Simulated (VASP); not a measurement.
# Si in VASP: single point with PBE+D3(BJ)

Aim: the single point of Si with PBE+D3(BJ).

All numbers are computed with VASP 6.6.1; they aren't measurements. Logs are shortened: lines on timing, memory, paths and dates and some standing lists are left out, and cuts for length are marked.

## 1. The cell of the first run

The cell holds a slab with vacuum, 24 atoms: a = 7.667 Å, b = 7.667 Å, c = 21.376 Å, α = 90.00°, β = 90.00°, γ = 90.00°.

## 2. Single point, PBE+D3(BJ)

INCAR

```
  ALGO = Normal
  DIPOL = 0.5 0.5 0.500
  EDIFF = 1E-6
  ENCUT = 400
  GGA = PE
  GGA_COMPAT = False
  IDIPOL = 3
  ISIF = 2
  ISMEAR = 0
  ISYM = 0
  IVDW = 12
  LASPH = True
  LCHARG = False
  LDIPOL = True
  LREAL = False
  LWAVE = False
  NBANDS = 66
  NELM = 120
  NELMDL = -8
  PREC = Accurate
  SIGMA = 0.03
```

KPOINTS

```
k-points
0
Gamma
  3 3 1
```

POSCAR

```
Si
1.0
    7.6665819828      0.0000000000      0.0000000000
    0.0000000000      7.6665819828      0.0000000000
    0.0000000000      0.0000000000     21.3763651175
Si
24
Direct
   -0.0787636013     -0.0004951781      0.3365086454
    1.1288804752      0.4984464043      0.3681508560
    0.6226645531      1.0008191645      0.3720053620
    0.4173882327      0.4997739495      0.3350043705
    0.4940140133      0.2683062475      0.4040534204
    0.4852046254      0.7365581330      0.4025291723
    0.0073983124      0.2346120572      0.4038764810
   -0.0005808276      0.7603231400      0.4024845988
    0.2440466298      0.7629378032      0.4724134661
    0.2544153729      0.2356605942      0.4732608696
    0.7436105519      0.7327897426      0.4621851555
    0.7539965747      0.2724356638      0.4632012427
    0.7414813143      1.0014845523      0.5168429537
    0.7427991051      0.5038183416      0.5331728094
    0.2466524463     -0.0012931062      0.5423017255
    0.2454300831      0.5002124545      0.5339334407
    0.4955518828      0.5235524950      0.6005975584
    0.5168859620      0.9884184241      0.5938191844
   -0.0066969067      0.4784076729      0.5996053990
   -0.0268673033      1.0071412601      0.5916872145
   -0.1345407910      0.7400914715      0.6301270369
   -0.0859843395      0.2375674786      0.6638208278
    0.5733766366      0.7597575999      0.6681626425
    0.6196369979      0.2586736341      0.6302555668
```

Potentials or basis: VASP PAW PBE potentials, release 64 (Si).

Launch:

```
> cat potpaw_PBE.64/Si/POTCAR > POTCAR
> mpirun -np 1 vasp_std > vasp.out
```

OUTCAR:

```text
EDIFF = 1E-6
   ENCUT = 400
   GGA = PE
   ISIF = 2
   ISMEAR = 0
   ISYM = 0
   IVDW = 12
   LASPH = True
   LREAL = False
   NELM = 120
   NELMDL = -8
   PREC = Accurate
 IVDW          = 12

 ion  position               nearest neighbor table
   1  0.921  1.000  0.337-   8 2.39   7 2.40   3 2.41
   2  0.129  0.498  0.368-   4 2.32   7 2.35   8 2.36   9 3.14
   3  0.623  0.001  0.372-   6 2.38   5 2.38   1 2.41  11 2.97  12 3.02
   4  0.417  0.500  0.335-   2 2.32   6 2.38   5 2.38
   5  0.494  0.268  0.404-  12 2.36  10 2.37   3 2.38   4 2.38
   6  0.485  0.737  0.403-  11 2.36   3 2.38   4 2.38   9 2.39
   7  0.007  0.235  0.404-  12 2.34   2 2.35   1 2.40  10 2.41
   8  0.999  0.760  0.402-  11 2.35   2 2.36   1 2.39   9 2.40
   9  0.244  0.763  0.472-  15 2.35   6 2.39   8 2.40  16 2.41   2 3.14
  10  0.254  0.236  0.473-  15 2.34   5 2.37   7 2.41  16 2.41
  11  0.744  0.733  0.462-  14 2.32   8 2.35   6 2.36  13 2.37   3 2.97
  12  0.754  0.272  0.463-  14 2.32   7 2.34   5 2.36  13 2.37   3 3.02
  13  0.741  0.001  0.517-  11 2.37  12 2.37  18 2.38  20 2.39
  14  0.743  0.504  0.533-  11 2.32  12 2.32  17 2.39  19 2.40  21 2.91  24 2.95
  15  0.247  0.999  0.542-  10 2.34   9 2.35  18 2.35  20 2.35
  16  0.245  0.500  0.534-  19 2.39  17 2.40   9 2.41  10 2.41
  17  0.496  0.524  0.601-  24 2.33  14 2.39  23 2.39  16 2.40
  18  0.517  0.988  0.594-  15 2.35  24 2.35  13 2.38  23 2.41
  19  0.993  0.478  0.600-  21 2.33  22 2.38  16 2.39  14 2.40
  20  0.973  0.007  0.592-  15 2.35  21 2.36  22 2.39  13 2.39
  21  0.865  0.740  0.630-  19 2.33  20 2.36  23 2.39  14 2.91
  22  0.914  0.238  0.664-  24 2.37  19 2.38  20 2.39
  23  0.573  0.760  0.668-  21 2.39  17 2.39  18 2.41
  24  0.620  0.259  0.630-  17 2.33  18 2.35  22 2.37  14 2.95

IMPORTANT INFORMATION: All symmetrisations will be switched off!
NOSYMM: (Re-)initialisation of all symmetry stuff for point group C_1.

----------------------------------------------------------------------------------------

                                     Primitive cell

  volume of cell :    1256.4275

  direct lattice vectors                    reciprocal lattice vectors
     7.666581983  0.000000000  0.000000000     0.130436223  0.000000000  0.000000000
     0.000000000  7.666581983  0.000000000     0.000000000  0.130436223  0.000000000
     0.000000000  0.000000000 21.376365118     0.000000000  0.000000000  0.046780638

  length of vectors
     7.666581983  7.666581983 21.376365118     0.130436223  0.130436223  0.046780638

  position of ions in fractional coordinates (direct lattice)
     0.921236399  0.999504822  0.336508645
     0.128880475  0.498446404  0.368150856
     0.622664553  0.000819165  0.372005362
     0.417388233  0.499773950  0.335004371
     0.494014013  0.268306247  0.404053420
     0.485204625  0.736558133  0.402529172
[... 16 lines left out ...]
     0.573376637  0.759757600  0.668162643
     0.619636998  0.258673634  0.630255567

  ion indices of the primitive-cell ions
   primitive index   ion index
                 1           1
                 2           2
                 3           3
                 4           4
                 5           5
                 6           6
[... 16 lines left out ...]
                23          23
                24          24

----------------------------------------------------------------------------------------

 KPOINTS: k-points

Automatic generation of k-mesh.
 Grid dimensions read from file:
 generate k-points for:    3    3    1

 Generating k-lattice:

  Cartesian coordinates                     Fractional coordinates (reciprocal lattice)
     0.043478741  0.000000000  0.000000000     0.333333333  0.000000000  0.000000000
     0.000000000  0.043478741  0.000000000     0.000000000  0.333333333  0.000000000
     0.000000000  0.000000000  0.046780638     0.000000000  0.000000000  1.000000000

  Length of vectors
     0.043478741  0.043478741  0.046780638

  Shift w.r.t. Gamma in fractional coordinates (k-lattice)
     0.000000000  0.000000000  0.000000000

 Subroutine IBZKPT returns following result:
 ===========================================

 Found      5 irreducible k-points:

 Following reciprocal coordinates:
            Coordinates               Weight
  0.000000  0.000000  0.000000      1.000000
  0.333333  0.000000  0.000000      2.000000
  0.000000  0.333333  0.000000      2.000000
  0.333333  0.333333  0.000000      2.000000
 -0.333333  0.333333  0.000000      2.000000
   k-points           NKPTS =      5   k-points in BZ     NKDIM =      5   number of bands    NBANDS=     66
   number of dos      NEDOS =    301   number of ions     NIONS =     24
   total plane-waves  NPLWV = 350000
   dimension x,y,z NGX =    50 NGY =   50 NGZ =  140
   dimension x,y,z NGXF=   100 NGYF=  100 NGZF=  280
   ions per type =              24
   NGX,Y,Z   is equivalent  to a cutoff of  10.84, 10.84, 10.89 a.u.
   NGXF,Y,Z  is equivalent  to a cutoff of  21.68, 21.68, 21.78 a.u.
 SYSTEM =  unknown system
   PREC   = accura    normal or accurate (medium, high low for compatibility)
   ISTART =      0    job   : 0-new  1-cont  2-samecut
   ICHARG =      2    charge: 1-file 2-atom 10-const
   ISPIN  =      1    spin polarized calculation?
   LNONCOLLINEAR =      F non collinear calculations
   LSORBIT =      F    spin-orbit coupling
   LASPH  =      T    aspherical Exc in radial PAW
   ENCUT  =  400.0 eV  29.40 Ry    5.42 a.u.  12.50 12.50 34.86*2*pi/ulx,y,z
   NELM   =    120;   NELMIN=  2; NELMDL= -8     # of ELM steps
   EDIFF  = 0.1E-05   stopping-criterion for ELM
   LREAL  =      F    real-space projection
   EDIFFG = 0.1E-04   stopping-criterion for IOM
   NSW    =      0    number of steps for IOM
   IBRION =     -1    ionic relax: 0-MD 1-quasi-New 2-CG
   NFREE  =      0    steps in history (QN), initial steepest desc. (CG)
   ISIF   =      2    stress and relaxation
   ISYM   =      0    0-nonsym 1-usesym 2-fastsym
   POTIM  = 0.5000    time-step for ionic-motion
   TEBEG  =    0.0;   TEEND  =   0.0 temperature during run
   PSTRESS=    0.0 pullay stress
   NELECT =      96.0000    total number of electrons
   NUPDOWN=      -1.0000    fix difference up-down
   EMIN   =  10.00;   EMAX   =-10.00  energy-range for DOS
   EFERMI =   0.00;   METHOD = LEGACY
   ISMEAR =     0;   SIGMA  =   0.03  broadening in eV -4-tet -1-fermi 0-gaus
   EFERMI_NEDOS =   21; number of points for ismear=-14 and -15
   IALGO  =     38    algorithm
   IMIX   =      4    mixing-type and parameters
     AMIX     =   0.40;   BMIX     =  1.00
     AMIX_MAG =   1.60;   BMIX_MAG =  1.00
  volume/ion in A,a.u.               =      52.35       353.28
  Fermi-wavevector in a.u.,A,eV,Ry     =   0.694682  1.312759  6.565943  0.482583
  Thomas-Fermi vector in A             =   1.777244
   LORBIT       =      0    0 simple, 1 ext, 2 COOP (PROOUT), +10 PAW based schemes
   GGA     = PE    functional components
   LHFCALC =     F    Hartree Fock is set to
   AEXX    =    0.0000 exact exchange contribution
   IVDW    =    12    specifies the selected vdW correction
   LEPSILON=     F    determine dielectric tensor
   LRPA    =     F    only Hartree local field effects (RPA)
 non-spin polarized calculation
 Gauss-broadening in eV      SIGMA  =   0.03
  energy-cutoff  :      400.00
  volume of cell :     1256.43
 maximum number of plane-waves:     22833
 NGX is ok and might be reduce to    50

 dipolmoment           0.000000      0.000000     -0.023492 electrons x Angstroem

 number of electron      95.9999999 magnetization

 dipolmoment           0.000000      0.000000      0.010828 electrons x Angstroem

 Free energy of the ion-electron system (eV)
  ---------------------------------------------------
  ext. energy  EPLUGINS =         0.00000000
  ---------------------------------------------------
  free energy    TOTEN  =      -120.71314089 eV

  energy without entropy =     -120.71074810  energy(sigma->0) =     -120.71194449

 E-fermi :  -0.8738     XC(G=0):  -4.3298

 val. band max:       -0.9048715983   @ k =   0.3333   0.3333   0.0000
 cond. band min:      -0.8514205051   @ k =   0.0000   0.0000   0.0000
 fundamental gap:      0.0534510932
 Fermi energy:        -0.8738455801

 k-point     1 :       0.0000    0.0000    0.0000
  band No.  band energies     occupation
      1     -12.6299      2.00000
      2     -11.7228      2.00000
      3     -10.8178      2.00000
      4     -10.6699      2.00000
      5     -10.6081      2.00000
      6     -10.0788      2.00000
[... 52 lines left out ...]
     59       1.4990      0.00000
     60       1.5406      0.00000

 k-point     2 :       0.3333    0.0000    0.0000
  band No.  band energies     occupation
      1     -12.4369      2.00000
      2     -11.7102      2.00000
      3     -11.3986      2.00000
      4     -10.6090      2.00000
      5     -10.4035      2.00000
      6     -10.3654      2.00000
[... 52 lines left out ...]
     59       1.5780      0.00000
     60       1.6003      0.00000

 k-point     3 :       0.0000    0.3333    0.0000
  band No.  band energies     occupation
      1     -12.3874      2.00000
      2     -11.6951      2.00000
      3     -11.4847      2.00000
      4     -10.9028      2.00000
      5     -10.4240      2.00000
      6      -9.8566      2.00000
[... 52 lines left out ...]
     59       1.7135      0.00000
     60       1.8193      0.00000

 k-point     4 :       0.3333    0.3333    0.0000
  band No.  band energies     occupation
      1     -12.1950      2.00000
      2     -11.5328      2.00000
      3     -11.4934      2.00000
      4     -11.1174      2.00000
      5     -10.7409      2.00000
      6     -10.4047      2.00000
[... 52 lines left out ...]
     59       1.8423      0.00000
     60       2.0674      0.00000

 k-point     5 :      -0.3333    0.3333    0.0000
  band No.  band energies     occupation
      1     -12.1952      2.00000
      2     -11.5314      2.00000
      3     -11.4979      2.00000
      4     -11.1036      2.00000
      5     -10.7571      2.00000
      6     -10.4058      2.00000
[... 52 lines left out ...]
     59       1.8300      0.00000
     60       1.9231      0.00000
 [bands above 60 left out]

------------------------ aborting loop because EDIFF is reached ----------------------------------------

 vacuum level on the upper side and lower side of the slab       (xc-potential included)        -0.054        -0.079

 Edisp (eV)   -6.05678

 E8    (eV) :    -2.5964

  FORCE on cell =-STRESS in cart. coord.  units (eV):
  Direction    XX          YY          ZZ          XY          YZ          ZX
  --------------------------------------------------------------------------------------
  -------------------------------------------------------------------------------------
  Total     -10.68774    -2.75345     0.21356    -0.63420    -0.06055     0.19382
  in kB     -13.62885    -3.51115     0.27233    -0.80873    -0.07722     0.24715
  external pressure =       -5.62 kB  Pullay stress =        0.00 kB

 VOLUME and BASIS-vectors are now :
 -----------------------------------------------------------------------------
  energy-cutoff  :      400.00
  volume of cell :     1256.43
      direct lattice vectors                 reciprocal lattice vectors
     7.666581983  0.000000000  0.000000000     0.130436223  0.000000000  0.000000000
     0.000000000  7.666581983  0.000000000     0.000000000  0.130436223  0.000000000
     0.000000000  0.000000000 21.376365118     0.000000000  0.000000000  0.046780638

 POSITION                                       TOTAL-FORCE (eV/Angst)
 -----------------------------------------------------------------------------------
      7.06273      7.66279      7.19333        -0.016549      0.000435     -0.001294
      0.98807      3.82138      7.86973        -0.012019     -0.003625     -0.060420
      4.77371      0.00628      7.95212        -0.012778      0.006270     -0.037777
      3.19994      3.83156      7.16118        -0.044424     -0.002774      0.045525
      3.78740      2.05699      8.63719         0.013531     -0.005420     -0.004219
      3.71986      5.64688      8.60461         0.020485      0.003292     -0.007107
[... 16 lines left out ...]
      4.39584      5.82474     14.28289         0.022940      0.019823     -0.004196
      4.75050      1.98314     13.47257         0.013358     -0.040272      0.036259
 -----------------------------------------------------------------------------------
    total drift:                               -0.000059      0.000097     -0.000137

  FREE ENERGIE OF THE ION-ELECTRON SYSTEM (eV)
  ---------------------------------------------------
  free  energy   TOTEN  =      -126.7699204490 eV

  energy  without entropy=     -126.7675276610  energy(sigma->0) =     -126.76872406

 vacuum level on the upper side and lower side of the slab         4.086         4.059
```

Wall time 19 min (1 thread of Oxide Virtual Turin-like, shared host); peak memory 0.7 GiB.

Results:

| Item | Value |
| --- | --- |
| Free energy | -126.7699 eV |
| Largest force | 0.088 eV/Å |
| Band gap on the k mesh | 0.05 eV (least direct gap 0.19 eV) |
| Dispersion energy per atom | -0.252 eV |

Forces in eV/Å, atoms in the order of the input:
```
Si  -0.017  0.000 -0.001
Si  -0.012 -0.004 -0.060
Si  -0.013  0.006 -0.038
Si  -0.044 -0.003  0.046
Si   0.014 -0.005 -0.004
Si   0.020  0.003 -0.007
Si   0.026  0.001  0.002
Si   0.024 -0.002  0.004
Si  -0.016 -0.003  0.014
Si  -0.019  0.020 -0.001
Si   0.001 -0.004  0.013
Si  -0.002  0.010  0.006
Si   0.007  0.016 -0.035
Si  -0.006  0.009 -0.046
Si   0.010 -0.007 -0.001
Si   0.017 -0.025  0.002
Si   0.010 -0.006 -0.018
Si  -0.028  0.001  0.025
Si  -0.003  0.028  0.017
Si  -0.006  0.014 -0.009
Si   0.030 -0.040  0.072
Si  -0.030  0.011 -0.013
Si   0.023  0.020 -0.004
Si   0.013 -0.040  0.036
```

Levels at points of the mesh, in eV from the valence-band top:
| k point | band 44 | band 45 | band 46 | band 47 | band 48 | band 49 | band 50 | band 51 | band 52 | band 53 |
| --- | --- | --- | --- | --- | --- | --- | --- | --- | --- | --- |
| (0.00, 0.00, 0.00) | -0.65 | -0.41 | -0.31 | -0.16 | -0.13 | 0.05 | 0.42 | 0.84 | 0.99 | 1.31 |
